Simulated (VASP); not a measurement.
# TiSi2 (Cmcm) in VASP: further runs

Runs on TiSi2. Level: PBEsol. Tasks: single point.

Program: VASP 6.6.1. These are calculated values, not measurements. Logs are shortened: lines on timing, memory, paths and dates and some standing lists are left out, and cuts for length are marked.

### Step 1. The cell of the first run

The structure is orthorhombic, space group Cmcm (No. 63). Conventional cell: a = 3.530 Å, b = 13.519 Å, c = 3.565 Å, α = 90.00°, β = 90.00°, γ = 90.00°. Within 3.6 Å of Ti (site symmetry m2m) lie 10 Si at 2.58 to 2.81 Å and 6 Ti at 3.31 to 3.57 Å. Si (site symmetry m2m) has 6 Si at 2.38 to 3.15 Å and 6 Ti at 2.58 to 2.81 Å within 3.2 Å. Within 3.3 Å of Si (site symmetry m2m) lie 8 Si at 2.51 to 3.15 Å and 4 Ti at 2.66 to 2.67 Å.

### Step 2. Single point, PBEsol

File INCAR:

```
PREC = Accurate
ENCUT = 520
EDIFF = 1E-6
ISMEAR = 0
SIGMA = 0.1
LREAL = F
LASPH = T
NELM = 100
ALGO = Normal
ISIF = 2
LWAVE = F
LCHARG = F
GGA = PS
NBANDS = 29
```

File KPOINTS:

```
regular mesh
0
Gamma
  6 6 6
```

File POSCAR:

```
TiSi2
1.0
    1.7651050200     -6.7592815400      0.0000000000
    1.7651050200      6.7592815400      0.0000000000
    0.0000000000      0.0000000000      3.5651739700
Ti Si
2 4
Direct
    0.8968819200      0.1031180800      0.7500000000
    0.1031180800      0.8968819200      0.2500000000
    0.5582514500      0.4417485500      0.7500000000
    0.4417485500      0.5582514500      0.2500000000
    0.2496851800      0.7503148200      0.7500000000
    0.7503148200      0.2496851800      0.2500000000
```

Potentials or basis: VASP PAW PBE potentials, release 64 (Ti_sv, Si).

Started as:

```console
> cat potpaw_PBE.64/Ti_sv/POTCAR potpaw_PBE.64/Si/POTCAR > POTCAR
> mpirun -np 1 vasp_std > vasp.out
```

OUTCAR:

```text
PREC = Accurate
   ENCUT = 520
   EDIFF = 1E-6
   ISMEAR = 0
   LREAL = F
   LASPH = T
   NELM = 100
   ISIF = 2
   GGA = PS

 ion  position               nearest neighbor table
   1  0.897  0.103  0.750-   4 2.58   4 2.58   4 2.58   4 2.58   5 2.66   5 2.66   6 2.67   6 2.67
                             3 2.81   3 2.81
   2  0.103  0.897  0.250-   3 2.58   3 2.58   3 2.58   3 2.58   6 2.66   6 2.66   5 2.67   5 2.67
                             4 2.81   4 2.81
   3  0.558  0.442  0.750-   4 2.38   4 2.38   2 2.58   2 2.58   2 2.58   2 2.58   1 2.81   1 2.81
                             5 3.13   5 3.13
   4  0.442  0.558  0.250-   3 2.38   3 2.38   1 2.58   1 2.58   1 2.58   1 2.58   2 2.81   2 2.81
                             6 3.13   6 3.13
   5  0.250  0.750  0.750-   6 2.51   6 2.51   6 2.51   6 2.51   1 2.66   1 2.66   2 2.67   2 2.67
                             3 3.13   3 3.13
   6  0.750  0.250  0.250-   5 2.51   5 2.51   5 2.51   5 2.51   2 2.66   2 2.66   1 2.67   1 2.67
                             4 3.13   4 3.13

  LATTYP: Found a base centered orthorhombic cell.
 ALAT       =     3.5302100400
 B/A-ratio  =     3.8293934148
 C/A-ratio  =     1.0099042067

  Lattice vectors:

 A1 = (   1.7651050200,  -6.7592815400,   0.0000000000)
 A2 = (   1.7651050200,   6.7592815400,   0.0000000000)
 A3 = (   0.0000000000,   0.0000000000,   3.5651739700)

Analysis of symmetry for initial positions (statically):
=====================================================================
 Subroutine PRICEL returns:
 Original cell was already a primitive cell.

 Routine SETGRP: Setting up the symmetry group for a
 base centered orthorhombic supercell.

 Subroutine GETGRP returns: Found  8 space group operations
 (whereof  4 operations were pure point group operations)
 out of a pool of  8 trial point group operations.

The static configuration has the point symmetry C_2h.
 The point group associated with its full space group is D_2h.

Analysis of symmetry for dynamics (positions and initial velocities):
=====================================================================
 Subroutine PRICEL returns:
 Original cell was already a primitive cell.

 Routine SETGRP: Setting up the symmetry group for a
 base centered orthorhombic supercell.

 Subroutine GETGRP returns: Found  8 space group operations
 (whereof  4 operations were pure point group operations)
 out of a pool of  8 trial point group operations.

The dynamic configuration has the point symmetry C_2h.
 The point group associated with its full space group is D_2h.

 Subroutine INISYM returns: Found  8 space group operations
 (whereof  4 operations are pure point group operations),
 and found     1 'primitive' translations

----------------------------------------------------------------------------------------

                                     Primitive cell

  volume of cell :      85.0711

  direct lattice vectors                    reciprocal lattice vectors
     1.765105020 -6.759281540  0.000000000     0.283269264 -0.073972359  0.000000000
     1.765105020  6.759281540  0.000000000     0.283269264  0.073972359  0.000000000
     0.000000000  0.000000000  3.565173970     0.000000000  0.000000000  0.280491221

  length of vectors
     6.985948945  6.985948945  3.565173970     0.292768485  0.292768485  0.280491221

  position of ions in fractional coordinates (direct lattice)
     0.896881920  0.103118080  0.750000000
     0.103118080  0.896881920  0.250000000
     0.558251450  0.441748550  0.750000000
     0.441748550  0.558251450  0.250000000
     0.249685180  0.750314820  0.750000000
     0.750314820  0.249685180  0.250000000

  ion indices of the primitive-cell ions
   primitive index   ion index
                 1           1
                 2           2
                 3           3
                 4           4
                 5           5
                 6           6

----------------------------------------------------------------------------------------

 KPOINTS: regular mesh

Automatic generation of k-mesh.
 Grid dimensions read from file:
 generate k-points for:    6    6    6

 Generating k-lattice:

  Cartesian coordinates                     Fractional coordinates (reciprocal lattice)
     0.047211544 -0.012328726  0.000000000     0.166666667  0.000000000  0.000000000
     0.047211544  0.012328726  0.000000000     0.000000000  0.166666667  0.000000000
     0.000000000  0.000000000  0.046748537     0.000000000  0.000000000  0.166666667

  Length of vectors
     0.048794748  0.048794748  0.046748537

  Shift w.r.t. Gamma in fractional coordinates (k-lattice)
     0.000000000  0.000000000  0.000000000

 Subroutine IBZKPT returns following result:
 ===========================================

 Found     52 irreducible k-points:

 Following reciprocal coordinates:
            Coordinates               Weight
  0.000000  0.000000  0.000000      1.000000
  0.166667  0.000000  0.000000      4.000000
  0.333333  0.000000  0.000000      4.000000
  0.500000  0.000000  0.000000      2.000000
  0.166667  0.166667  0.000000      2.000000
  0.333333  0.166667  0.000000      4.000000
[... 16 lines left out ...]
  0.333333  0.333333  0.166667      4.000000
  0.500000  0.333333  0.166667      8.000000
 [... further k-points ...]
   k-points           NKPTS =     52   k-points in BZ     NKDIM =     52   number of bands    NBANDS=     29
   number of dos      NEDOS =    301   number of ions     NIONS =      6
   total plane-waves  NPLWV =  81648
   dimension x,y,z NGX =    54 NGY =   54 NGZ =   28
   dimension x,y,z NGXF=   108 NGYF=  108 NGZF=   56
   ions per type =               2   4
   NGX,Y,Z   is equivalent  to a cutoff of  12.85, 12.85, 13.06 a.u.
   NGXF,Y,Z  is equivalent  to a cutoff of  25.70, 25.70, 26.11 a.u.
 SYSTEM =  unknown system
   PREC   = accura    normal or accurate (medium, high low for compatibility)
   ISTART =      0    job   : 0-new  1-cont  2-samecut
   ICHARG =      2    charge: 1-file 2-atom 10-const
   ISPIN  =      1    spin polarized calculation?
   LNONCOLLINEAR =      F non collinear calculations
   LSORBIT =      F    spin-orbit coupling
   LASPH  =      T    aspherical Exc in radial PAW
   ENCUT  =  520.0 eV  38.22 Ry    6.18 a.u.  12.99 12.99  6.63*2*pi/ulx,y,z
   NELM   =    100;   NELMIN=  2; NELMDL= -5     # of ELM steps
   EDIFF  = 0.1E-05   stopping-criterion for ELM
   LREAL  =      F    real-space projection
   EDIFFG = 0.1E-04   stopping-criterion for IOM
   NSW    =      0    number of steps for IOM
   IBRION =     -1    ionic relax: 0-MD 1-quasi-New 2-CG
   NFREE  =      0    steps in history (QN), initial steepest desc. (CG)
   ISIF   =      2    stress and relaxation
   ISYM   =      2    0-nonsym 1-usesym 2-fastsym
   POTIM  = 0.5000    time-step for ionic-motion
   TEBEG  =    0.0;   TEEND  =   0.0 temperature during run
   PSTRESS=    0.0 pullay stress
   NELECT =      40.0000    total number of electrons
   NUPDOWN=      -1.0000    fix difference up-down
   EMIN   =  10.00;   EMAX   =-10.00  energy-range for DOS
   EFERMI =   0.00;   METHOD = LEGACY
   ISMEAR =     0;   SIGMA  =   0.10  broadening in eV -4-tet -1-fermi 0-gaus
   EFERMI_NEDOS =   21; number of points for ismear=-14 and -15
   IALGO  =     38    algorithm
   IMIX   =      4    mixing-type and parameters
     AMIX     =   0.40;   BMIX     =  1.00
     AMIX_MAG =   1.60;   BMIX_MAG =  1.00
  volume/ion in A,a.u.               =      14.18        95.68
  Fermi-wavevector in a.u.,A,eV,Ry     =   1.273017  2.405653 22.049227  1.620572
  Thomas-Fermi vector in A             =   2.405864
   LORBIT       =      0    0 simple, 1 ext, 2 COOP (PROOUT), +10 PAW based schemes
   GGA     = PS    functional components
   LHFCALC =     F    Hartree Fock is set to
   AEXX    =    0.0000 exact exchange contribution
   IVDW    =     0    specifies the selected vdW correction
   LEPSILON=     F    determine dielectric tensor
   LRPA    =     F    only Hartree local field effects (RPA)
 non-spin polarized calculation
 Gauss-broadening in eV      SIGMA  =   0.10
  energy-cutoff  :      520.00
  volume of cell :       85.07
 maximum number of plane-waves:      2318
 NGX is ok and might be reduce to    54

 number of electron      40.0000005 magnetization

 Free energy of the ion-electron system (eV)
  ---------------------------------------------------
  ext. energy  EPLUGINS =         0.00000000
  ---------------------------------------------------
  free energy    TOTEN  =       -43.67480547 eV

  energy without entropy =      -43.66482041  energy(sigma->0) =      -43.66981294

 E-fermi :  10.4633     XC(G=0): -11.7307

 val. band max:       10.4471330054   @ k =  -0.3333   0.1667   0.0000
 cond. band min:      10.4870234077   @ k =  -0.3333   0.1667   0.1667
 fundamental gap:      0.0398904022
 Fermi energy:        10.4633415733

 k-point     1 :       0.0000    0.0000    0.0000
  band No.  band energies     occupation
      1     -46.1070      2.00000
      2     -46.0974      2.00000
      3     -22.5670      2.00000
      4     -22.5262      2.00000
      5     -22.5130      2.00000
      6     -22.5128      2.00000
[... 21 lines left out ...]
     28      13.3992      0.00000
     29      13.6104      0.00000

 k-point     2 :       0.1667    0.0000    0.0000
  band No.  band energies     occupation
      1     -46.1059      2.00000
      2     -46.0964      2.00000
      3     -22.5636      2.00000
      4     -22.5456      2.00000
      5     -22.5307      2.00000
      6     -22.5109      2.00000
[... 21 lines left out ...]
     28      13.5554      0.00000
     29      13.7367      0.00000

 k-point     3 :       0.3333    0.0000    0.0000
  band No.  band energies     occupation
      1     -46.1036      2.00000
      2     -46.0943      2.00000
      3     -22.5847      2.00000
      4     -22.5660      2.00000
      5     -22.5562      2.00000
      6     -22.5072      2.00000
[... 21 lines left out ...]
     28      13.3233      0.00000
     29      14.4410      0.00000

 k-point     4 :       0.5000    0.0000    0.0000
  band No.  band energies     occupation
      1     -46.1024      2.00000
      2     -46.0932      2.00000
      3     -22.6040      2.00000
      4     -22.5835      2.00000
      5     -22.5527      2.00000
      6     -22.5053      2.00000
[... 21 lines left out ...]
     28      13.5116      0.00000
     29      13.8295      0.00000

 k-point     5 :       0.1667    0.1667    0.0000
  band No.  band energies     occupation
      1     -46.1036      2.00000
      2     -46.0942      2.00000
      3     -22.5846      2.00000
      4     -22.5660      2.00000
      5     -22.5571      2.00000
      6     -22.5072      2.00000
[... 21 lines left out ...]
     28      13.5779      0.00000
     29      14.2107      0.00000
[... 510 lines left out ...]
     28      13.9653      0.00000
     29      14.1265      0.00000

 k-point    22 :      -0.1667    0.1667    0.1667
  band No.  band energies     occupation
      1     -46.1054      2.00000
      2     -46.0972      2.00000
      3     -22.5620      2.00000
      4     -22.5319      2.00000
      5     -22.5239      2.00000
      6     -22.5123      2.00000
[... 21 lines left out ...]
     28      13.7723      0.00000
     29      13.9028      0.00000

 k-point    23 :       0.3333    0.3333    0.1667
  band No.  band energies     occupation
      1     -46.1020      2.00000
      2     -46.0940      2.00000
      3     -22.5816      2.00000
      4     -22.5648      2.00000
      5     -22.5513      2.00000
      6     -22.5260      2.00000
[... 21 lines left out ...]
     28      13.6256      0.00000
     29      14.3194      0.00000

 k-point    24 :       0.5000    0.3333    0.1667
  band No.  band energies     occupation
      1     -46.1042      2.00000
      2     -46.0962      2.00000
      3     -22.5571      2.00000
      4     -22.5429      2.00000
      5     -22.5310      2.00000
      6     -22.5290      2.00000
[... 21 lines left out ...]
     28      13.8545      0.00000
     29      14.1712      0.00000

 [... further k-points ...]

------------------------ aborting loop because EDIFF is reached ----------------------------------------

  FORCE on cell =-STRESS in cart. coord.  units (eV):
  Direction    XX          YY          ZZ          XY          YZ          ZX
  --------------------------------------------------------------------------------------
  -------------------------------------------------------------------------------------
  Total       -1.0623572     -1.2642198     -0.9568260      0.0000000      0.0000000      0.0000000
  in kB      -20.0078004    -23.8095599    -18.0202894      0.0000000      0.0000000      0.0000000
  external PRESSURE =     -20.6125499 kB  Pullay stress =       0.0000000 kB

 VOLUME and BASIS-vectors are now :
 -----------------------------------------------------------------------------
  energy-cutoff  :      520.00
  volume of cell :       85.07
      direct lattice vectors                 reciprocal lattice vectors
     1.765105020 -6.759281540  0.000000000     0.283269264 -0.073972359  0.000000000
     1.765105020  6.759281540  0.000000000     0.283269264  0.073972359  0.000000000
     0.000000000  0.000000000  3.565173970     0.000000000  0.000000000  0.280491221

 POSITION                                       TOTAL-FORCE (eV/Angst)
 -----------------------------------------------------------------------------------
      1.76511     -5.36527      2.67388         0.000000     -0.038966      0.000000
      1.76511      5.36527      0.89129         0.000000      0.038966      0.000000
      1.76511     -0.78748      2.67388         0.000000     -0.228034      0.000000
      1.76511      0.78748      0.89129         0.000000      0.228034      0.000000
      1.76511      3.38390      2.67388         0.000000      0.040204      0.000000
      1.76511     -3.38390      0.89129         0.000000     -0.040204     -0.000000
 -----------------------------------------------------------------------------------
    total drift:                                0.000000      0.000000      0.000000

  FREE ENERGIE OF THE ION-ELECTRON SYSTEM (eV)
  ---------------------------------------------------
  free  energy   TOTEN  =       -43.6748054738 eV

  energy  without entropy=      -43.6648204117  energy(sigma->0) =      -43.66981294
```

It took 3.8 min on 1 thread of Intel Xeon Platinum 8559C (Emerald Rapids), shared host; peak memory 0.31 GiB.

Results:

* Free energy: -43.6748 eV
* Pressure: -2.1 GPa
* Largest force: 0.228 eV/Å
* Band gap on the k mesh: zero (bands 20 and 21 overlap by 1.02 eV)

Forces in eV/Å, atoms in the order of the input:
```
Ti   0.000 -0.039  0.000
Ti   0.000  0.039  0.000
Si   0.000 -0.228  0.000
Si   0.000  0.228  0.000
Si   0.000  0.040  0.000
Si   0.000 -0.040  0.000
```

Caveat: the PAW data sets were made with another functional, which shifts forces and pressure a little.

### Step 3. Single point, PBEsol

This run uses another cell than the first one, of 13.91 Å³/atom.

File INCAR:

```
SYSTEM = TiSi2
PREC = Accurate
ENCUT = 520
EDIFF = 1E-7
ISMEAR = 0
SIGMA = 0.1
LREAL = .False.
LASPH = .True.
NELM = 100
ALGO = Normal
ISIF = 2
LWAVE = .False.
LCHARG = .True.
GGA = PS
LELF = .True.
LVHAR = .True.
NBANDS = 29
```

File KPOINTS:

```
regular mesh
0
Gamma
  10 10 10
  0 0 0
```

File POSCAR:

```
TiSi2
1.0
    1.7584749825     -6.6738022921      0.0000000000
    1.7584749825      6.6738022921      0.0000000000
    0.0000000000      0.0000000000      3.5555051235
Ti Si
2 4
Direct
    0.8975175633      0.1024824367      0.7500000000
    0.1024824367      0.8975175633      0.2500000000
    0.5599951695      0.4400048305      0.7500000000
    0.4400048305      0.5599951695      0.2500000000
    0.2497243708      0.7502756292      0.7500000000
    0.7502756292      0.2497243708      0.2500000000
```

Potentials or basis: VASP PAW PBE potentials, release 64 (Ti_sv, Si).

Started as:

```console
> cat potpaw_PBE.64/Ti_sv/POTCAR potpaw_PBE.64/Si/POTCAR > POTCAR
> mpirun -np 1 vasp_std > vasp.out
```

Run time: 16 min. Hardware: 1 thread of Intel Xeon Platinum 8559C (Emerald Rapids), shared host; peak memory 0.53 GiB.

It converged, with:

* Free energy: -43.6960 eV
* Pressure: 0.1 GPa
* Band gap on the k mesh: zero (bands 20 and 21 overlap by 1.01 eV)

Levels at points of the mesh, in eV from the Fermi level:
```
           k point  band 18  band 19  band 20  band 21  band 22  band 23
(0.00, 0.00, 0.00)    -2.04    -2.01     0.45     0.82     0.83     0.90
(0.50, 0.00, 0.00)    -1.36    -0.66    -0.58    -0.57     1.23     1.52
(0.50, 0.50, 0.00)    -1.90    -1.18     0.36     0.65     0.69     0.93
(0.00, 0.00, 0.50)    -1.66    -0.03    -0.03     1.02     1.02     1.54
(0.50, 0.00, 0.50)    -3.16    -2.50    -2.50     1.78     1.78     1.91
(0.50, 0.50, 0.50)    -2.11    -0.89    -0.89     0.55     0.55     1.68
```

Caveat: the PAW data sets were made with another functional, which shifts forces and pressure a little.

(Part 1 of 2 ends here.)

The gap in the log of VASP goes by the Fermi energy; the results here count the filled bands.